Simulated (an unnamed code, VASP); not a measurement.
## Sr in VASP and in the unnamed code

```
Sr
1.0
    11.29730    0.00000    0.00000
    -5.64865    9.78375    0.00000
     0.00000    0.00000    4.18206
Sr
1
Cartesian
  0.0000 0.0000 0.0000
```

Alike in both runs: task single point; functional PBE; dispersion D3(BJ); k mesh 6 × 6 × 8; occupations gaussian, width 0.03 eV; no spin polarisation.

|  | VASP | unnamed code |
| --- | --- | --- |
| version | VASP 6.6.1 | unnamed code |
| potentials or method | VASP PAW PBE potentials, release 64 (Sr_sv) | scalar-relativistic, plane waves, PAW |
| plane-wave cutoff (eV) | 520 | 420 |
| valence electrons in the cell | 10 | 10 |

VASP gave:

| Item | Value |
| --- | --- |
| gap on the k mesh at the Fermi level (eV) | 0.19 |
| least direct gap on the mesh (eV) | 0.22 |
| pressure (GPa) | 0.2 |
| traceless stress, the component that is largest in VASP (GPa) | 0.48 |

Task: Which values does the unnamed code return?

Result: gap on the k mesh at the Fermi level (eV): 0.18; least direct gap on the mesh (eV): 0.22; pressure (GPa): 0.2; traceless stress, the component that is largest in VASP (GPa): 0.48.

How long it took:

- unnamed code: 3.3 s of wall time on 1 thread (processor not recorded), started by `dft run input.yaml --threads 1 --pin off --max-ram 1228MiB --backend cpu --events-out ev --progress --plain --runs-dir out`.

Each run was timed once on a shared host, so it is rough. A time includes anything else that the run computed. The unnamed code was a development build. These times show the scale of the cost.
